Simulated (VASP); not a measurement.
**Ge: vibrations by perturbation theory with PBE**

Ge:

```xyz
2
Lattice="0.0000 2.8818 2.8818 2.8818 0.0000 2.8818 2.8818 2.8818 0.0000" Properties=species:S:1:pos:R:3 pbc="T T T"
Ge    0.0000    0.0000    0.0000
Ge    1.4409    1.4409    1.4409
```

```
Program                : VASP 6.6.1
Task                   : vibrations by perturbation theory
Functional             : PBE
Potentials or basis    : VASP PAW PBE potentials, release 64 (Ge_d)
Cutoff                 : 500 eV
k mesh                 : 14 × 14 × 14
Occupations            : fermi-dirac, width 0.15 eV
Spin                   : no spin polarisation
Dipole correction      : no
Further INCAR settings : ALGO = Normal; EDIFF = 1e-08; NBANDS = 21; IBRION = 8; NSW = 1
```

| Item | Value |
| --- | --- |
| Highest phonon frequency at Γ | 271 cm⁻¹ |

Phonon frequencies in cm⁻¹ (negative: imaginary):
```tsv
q point	frequencies
(0.000, 0.000, 0.000)	0 0 0 271 271 271
```

It took 15 min on 1 thread of Oxide Virtual Turin-like Processor, on a shared host, peak memory 0.75 GiB.
